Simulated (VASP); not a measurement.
# ZnMo2Se4 (P1) in VASP: single point with PBE

Aim: the single point of ZnMo2Se4 with PBE.

Everything below comes from runs of VASP 6.6.1. Logs are shortened: lines on timing, memory, paths and dates and some standing lists are left out, and cuts for length are marked.

### 1 The cell of the first run

The typed cell holds 7 atoms: a = 3.313 Å, b = 3.313 Å, c = 17.875 Å, α = 90.00°, β = 90.00°, γ = 120.00°.

### 2 Single point, PBE (atoms moved at random)

INCAR reads:

```
PREC     = Accurate       # precision mode
ENCUT    = 520            # plane-wave cutoff, eV
EDIFF    = 1E-6           # SCF threshold, eV
ISMEAR   = -1             # smearing method
SIGMA    = 0.05           # smearing width, eV
LREAL    = F              # projectors in reciprocal space
LASPH    = T              # aspherical terms in the spheres
NELM     = 80             # most SCF steps
ALGO     = Normal         # electronic algorithm
ISIF     = 2              # what is computed and relaxed
LWAVE    = F              # write WAVECAR
LCHARG   = F              # write CHGCAR
GGA      = PE             # functional
NBANDS   = 41             # bands
```

KPOINTS reads:

```
Automatic mesh
0
Gamma
  9 9 2
```

POSCAR reads:

```
ZnMo2Se4
1.0
    3.3133697913      0.0000000000      0.0000000000
   -1.6566848957      2.8694624114      0.0000000000
    0.0000000000      0.0000000000     17.8754050200
Mo Se Zn
2 4 1
Direct
    0.6730710000      0.3325380000      0.2375270000
    0.0088540000     -0.0013220000      0.7724800000
   -0.0059080000     -0.0055520000      0.3323660000
    0.6786830000      0.3441240000      0.6791420000
    0.6610350000      0.3443490000      0.8678270000
    0.0089540000     -0.0041870000      0.1455710000
    0.0042910000      0.0077860000      0.5215090000
```

Potentials or basis: VASP PAW PBE potentials, release 64 (Mo_sv, Se, Zn).

The run is started by

```console
$ cat potpaw_PBE.64/Mo_sv/POTCAR potpaw_PBE.64/Se/POTCAR potpaw_PBE.64/Zn/POTCAR > POTCAR
$ mpirun -np 1 vasp_std > vasp.out
```

OUTCAR:

```text
PREC = Accurate
   ENCUT = 520
   EDIFF = 1E-6
   ISMEAR = -1
   LREAL = F
   LASPH = T
   NELM = 80
   ISIF = 2
   GGA = PE

 ion  position               nearest neighbor table
   1  0.673  0.333  0.238-   6 2.51   6 2.52   6 2.54   3 2.54   3 2.55   3 2.58
   2  0.009  0.999  0.772-   4 2.51   5 2.53   5 2.54   4 2.55   4 2.56   5 2.62
   3  0.994  0.994  0.332-   1 2.54   1 2.55   1 2.58
   4  0.679  0.344  0.679-   2 2.51   2 2.55   2 2.56
   5  0.661  0.344  0.868-   2 2.53   2 2.54   2 2.62
   6  0.009  0.996  0.146-   1 2.51   1 2.52   1 2.54
   7  0.004  0.008  0.522-

  LATTYP: Found a hexagonal cell.
 ALAT       =     3.3133697913
 C/A-ratio  =     5.3949320921

  Lattice vectors:

 A1 = (   3.3133697913,   0.0000000000,   0.0000000000)
 A2 = (  -1.6566848957,   2.8694624114,   0.0000000000)
 A3 = (   0.0000000000,   0.0000000000,  17.8754050200)

Analysis of symmetry for initial positions (statically):
=====================================================================
 Subroutine PRICEL returns:
 Original cell was already a primitive cell.

 Routine SETGRP: Setting up the symmetry group for a
 hexagonal supercell.

 Subroutine GETGRP returns: Found  1 space group operations
 (whereof  1 operations were pure point group operations)
 out of a pool of 24 trial point group operations.

The static configuration has the point symmetry C_1 .

Analysis of symmetry for dynamics (positions and initial velocities):
=====================================================================
 Subroutine PRICEL returns:
 Original cell was already a primitive cell.

 Routine SETGRP: Setting up the symmetry group for a
 hexagonal supercell.

 Subroutine GETGRP returns: Found  1 space group operations
 (whereof  1 operations were pure point group operations)
 out of a pool of 24 trial point group operations.

The dynamic configuration has the point symmetry C_1 .

 Subroutine INISYM returns: Found  1 space group operations
 (whereof  1 operations are pure point group operations),
 and found     1 'primitive' translations

----------------------------------------------------------------------------------------

                                     Primitive cell

  volume of cell :     169.9520

  direct lattice vectors                    reciprocal lattice vectors
     3.313369791  0.000000000  0.000000000     0.301807544  0.174248667  0.000000000
    -1.656684896  2.869462411  0.000000000     0.000000000  0.348497334  0.000000000
     0.000000000  0.000000000 17.875405020     0.000000000  0.000000000  0.055942788

  length of vectors
     3.313369791  3.313369791 17.875405020     0.348497334  0.348497334  0.055942788

  position of ions in fractional coordinates (direct lattice)
     0.673071000  0.332538000  0.237527000
     0.008854000  0.998678000  0.772480000
     0.994092000  0.994448000  0.332366000
     0.678683000  0.344124000  0.679142000
     0.661035000  0.344349000  0.867827000
     0.008954000  0.995813000  0.145571000
     0.004291000  0.007786000  0.521509000

  ion indices of the primitive-cell ions
   primitive index   ion index
                 1           1
                 2           2
                 3           3
                 4           4
                 5           5
                 6           6
                 7           7

----------------------------------------------------------------------------------------

 KPOINTS: Automatic mesh

Automatic generation of k-mesh.
 Grid dimensions read from file:
 generate k-points for:    9    9    2

 Generating k-lattice:

  Cartesian coordinates                     Fractional coordinates (reciprocal lattice)
     0.033534172  0.019360963  0.000000000     0.111111111  0.000000000  0.000000000
     0.000000000  0.038721926  0.000000000     0.000000000  0.111111111  0.000000000
     0.000000000  0.000000000  0.027971394     0.000000000  0.000000000  0.500000000

  Length of vectors
     0.038721926  0.038721926  0.027971394

  Shift w.r.t. Gamma in fractional coordinates (k-lattice)
     0.000000000  0.000000000  0.000000000

 Subroutine IBZKPT returns following result:
 ===========================================

 Found     82 irreducible k-points:

 Following reciprocal coordinates:
            Coordinates               Weight
  0.000000  0.000000  0.000000      1.000000
  0.111111  0.000000  0.000000      2.000000
  0.000000  0.111111  0.000000      2.000000
 -0.111111  0.111111  0.000000      2.000000
  0.222222 -0.000000  0.000000      2.000000
  0.000000  0.222222  0.000000      2.000000
[... 16 lines left out ...]
  0.333333  0.111111  0.000000      2.000000
 -0.111111  0.444444  0.000000      2.000000
 [... further k-points ...]
   k-points           NKPTS =     82   k-points in BZ     NKDIM =     82   number of bands    NBANDS=     41
   number of dos      NEDOS =    301   number of ions     NIONS =      7
   total plane-waves  NPLWV = 109760
   dimension x,y,z NGX =    28 NGY =   28 NGZ =  140
   dimension x,y,z NGXF=    56 NGYF=   56 NGZF=  280
   ions per type =               2   4   1
   NGX,Y,Z   is equivalent  to a cutoff of  14.05, 14.05, 13.02 a.u.
   NGXF,Y,Z  is equivalent  to a cutoff of  28.10, 28.10, 26.04 a.u.
 SYSTEM =  unknown system
   PREC   = accura    normal or accurate (medium, high low for compatibility)
   ISTART =      0    job   : 0-new  1-cont  2-samecut
   ICHARG =      2    charge: 1-file 2-atom 10-const
   ISPIN  =      1    spin polarized calculation?
   LNONCOLLINEAR =      F non collinear calculations
   LSORBIT =      F    spin-orbit coupling
   LASPH  =      T    aspherical Exc in radial PAW
   ENCUT  =  520.0 eV  38.22 Ry    6.18 a.u.   6.16  6.16 33.24*2*pi/ulx,y,z
   NELM   =     80;   NELMIN=  2; NELMDL= -5     # of ELM steps
   EDIFF  = 0.1E-05   stopping-criterion for ELM
   LREAL  =      F    real-space projection
   EDIFFG = 0.1E-04   stopping-criterion for IOM
   NSW    =      0    number of steps for IOM
   IBRION =     -1    ionic relax: 0-MD 1-quasi-New 2-CG
   NFREE  =      0    steps in history (QN), initial steepest desc. (CG)
   ISIF   =      2    stress and relaxation
   ISYM   =      2    0-nonsym 1-usesym 2-fastsym
   POTIM  = 0.5000    time-step for ionic-motion
   TEBEG  =    0.0;   TEEND  =   0.0 temperature during run
   PSTRESS=    0.0 pullay stress
   NELECT =      64.0000    total number of electrons
   NUPDOWN=      -1.0000    fix difference up-down
   EMIN   =  10.00;   EMAX   =-10.00  energy-range for DOS
   EFERMI =   0.00;   METHOD = LEGACY
   ISMEAR =    -1;   SIGMA  =   0.05  broadening in eV -4-tet -1-fermi 0-gaus
   EFERMI_NEDOS =   21; number of points for ismear=-14 and -15
   IALGO  =     38    algorithm
   IMIX   =      4    mixing-type and parameters
     AMIX     =   0.40;   BMIX     =  1.00
     AMIX_MAG =   1.60;   BMIX_MAG =  1.00
  volume/ion in A,a.u.               =      24.28       163.84
  Fermi-wavevector in a.u.,A,eV,Ry     =   1.182205  2.234043 19.015613  1.397608
  Thomas-Fermi vector in A             =   2.318463
   LORBIT       =      0    0 simple, 1 ext, 2 COOP (PROOUT), +10 PAW based schemes
   GGA     = PE    functional components
   LHFCALC =     F    Hartree Fock is set to
   AEXX    =    0.0000 exact exchange contribution
   IVDW    =     0    specifies the selected vdW correction
   LEPSILON=     F    determine dielectric tensor
   LRPA    =     F    only Hartree local field effects (RPA)
 non-spin polarized calculation
  energy-cutoff  :      520.00
  volume of cell :      169.95
 maximum number of plane-waves:      4608
 NGX is ok and might be reduce to    28

 number of electron      63.9999998 magnetization

 Free energy of the ion-electron system (eV)
  ---------------------------------------------------
  ext. energy  EPLUGINS =         0.00000000
  ---------------------------------------------------
  free energy    TOTEN  =       -40.31344190 eV

  energy without entropy =      -40.30975479  energy(sigma->0) =      -40.31159834

 E-fermi :   4.7412     XC(G=0):  -9.4059

 val. band max:        4.6754188872   @ k =   0.3333   0.3333   0.5000
 cond. band min:       4.8799028576   @ k =   0.3333  -0.1111   0.5000
 fundamental gap:      0.2044839705
 Fermi energy:         4.7411653370

 k-point     1 :       0.0000    0.0000    0.0000
  band No.  band energies     occupation
      1     -57.3886      2.00000
      2     -57.3304      2.00000
      3     -31.5403      2.00000
      4     -31.4758      2.00000
      5     -31.3727      2.00000
      6     -31.3698      2.00000
[... 33 lines left out ...]
     40       6.5791      0.00000
     41       7.3739      0.00000

 k-point     2 :       0.1111    0.0000    0.0000
  band No.  band energies     occupation
      1     -57.3861      2.00000
      2     -57.3278      2.00000
      3     -31.5344      2.00000
      4     -31.4699      2.00000
      5     -31.3991      2.00000
      6     -31.3791      2.00000
[... 33 lines left out ...]
     40       6.5743      0.00000
     41       7.8365      0.00000

 k-point     3 :       0.0000    0.1111    0.0000
  band No.  band energies     occupation
      1     -57.3861      2.00000
      2     -57.3278      2.00000
      3     -31.5343      2.00000
      4     -31.4698      2.00000
      5     -31.4017      2.00000
      6     -31.3767      2.00000
[... 33 lines left out ...]
     40       6.5075      0.00000
     41       7.8502      0.00000

 k-point     4 :      -0.1111    0.1111    0.0000
  band No.  band energies     occupation
      1     -57.3861      2.00000
      2     -57.3279      2.00000
      3     -31.5343      2.00000
      4     -31.4701      2.00000
      5     -31.4005      2.00000
      6     -31.3778      2.00000
[... 825 lines left out ...]
     40       7.2481      0.00000
     41       8.8210      0.00000

 k-point    23 :       0.3333    0.1111    0.0000
  band No.  band energies     occupation
      1     -57.3685      2.00000
      2     -57.3103      2.00000
      3     -31.5809      2.00000
      4     -31.5228      2.00000
      5     -31.4931      2.00000
      6     -31.4386      2.00000
[... 33 lines left out ...]
     40       7.2761      0.00000
     41       7.5870      0.00000

 k-point    24 :      -0.1111    0.4444    0.0000
  band No.  band energies     occupation
      1     -57.3684      2.00000
      2     -57.3103      2.00000
      3     -31.5843      2.00000
      4     -31.5215      2.00000
      5     -31.4927      2.00000
      6     -31.4362      2.00000
[... 33 lines left out ...]
     40       7.2309      0.00000
     41       7.4843      0.00000

 [... further k-points ...]

------------------------ aborting loop because EDIFF is reached ----------------------------------------

  FORCE on cell =-STRESS in cart. coord.  units (eV):
  Direction    XX          YY          ZZ          XY          YZ          ZX
  --------------------------------------------------------------------------------------
  -------------------------------------------------------------------------------------
  Total       -0.4694743      0.0993315      0.1087265      0.1777393      0.0866820      1.2420804
  in kB       -4.4258434      0.9364215      1.0249897      1.6755894      0.8171715     11.7093810
  external PRESSURE =      -0.8214774 kB  Pullay stress =       0.0000000 kB

 VOLUME and BASIS-vectors are now :
 -----------------------------------------------------------------------------
  energy-cutoff  :      520.00
  volume of cell :      169.95
      direct lattice vectors                 reciprocal lattice vectors
     3.313369791  0.000000000  0.000000000     0.301807544  0.174248667  0.000000000
    -1.656684896  2.869462411  0.000000000     0.000000000  0.348497334  0.000000000
     0.000000000  0.000000000 17.875405020     0.000000000  0.000000000  0.055942788

 POSITION                                       TOTAL-FORCE (eV/Angst)
 -----------------------------------------------------------------------------------
      1.67922      0.95421      4.24589        -0.137398     -0.191724      0.628591
     -1.62516      2.86567     13.80839        -0.610248      0.560193      0.580954
      1.64631      2.85353      5.94118         0.242352      0.103645     -0.215052
      1.67862      0.98745     12.13994         0.109710     -0.298204     -0.131461
      1.61978      0.98810     15.51276         0.499275     -0.261431     -0.382703
     -1.62008      2.85745      2.60214        -0.104416      0.087796     -0.411169
      0.00132      0.02234      9.32218         0.000725     -0.000276     -0.069161
 -----------------------------------------------------------------------------------
    total drift:                               -0.000053      0.000759      0.000137

  FREE ENERGIE OF THE ION-ELECTRON SYSTEM (eV)
  ---------------------------------------------------
  free  energy   TOTEN  =       -40.3134418961 eV

  energy  without entropy=      -40.3097547921  energy(sigma->0) =      -40.31159834
```

Wall time 14 min (1 thread of Intel Xeon (Emerald Rapids), shared host); peak memory 0.68 GiB.

What came out:

| Item | Value |
| --- | --- |
| Free energy | -40.3134 eV |
| Pressure | -0.1 GPa |
| Largest force | 1.012 eV/Å |
| Band gap on the k mesh | 0.20 eV (least direct gap 0.22 eV) |

Forces in eV/Å, atoms in the order of the input:
```
Mo  -0.137 -0.192  0.629
Mo  -0.610  0.560  0.581
Se   0.242  0.104 -0.215
Se   0.110 -0.298 -0.131
Se   0.499 -0.261 -0.383
Se  -0.104  0.088 -0.411
Zn   0.001  0.000 -0.069
```

Stress tensor (GPa, compression positive):
```
-0.44  0.17  1.17
 0.17  0.09  0.08
 1.17  0.08  0.10
```

Levels at points of the mesh, in eV from the valence-band top:
```tsv
k point	band 29	band 30	band 31	band 32	band 33	band 34	band 35	band 36
(0.00, 0.00, 0.00)	-2.34	-2.08	-1.53	-1.26	1.38	1.48	1.63	1.71
(0.00, 0.00, 0.50)	-2.33	-2.08	-1.68	-1.20	1.38	1.48	1.63	1.71
```

Caveat: the cell differs from its parent crystal (atoms moved at random); forces of over 1 eV/Å act on the atoms, so gaps and moduli don't describe the material at rest.
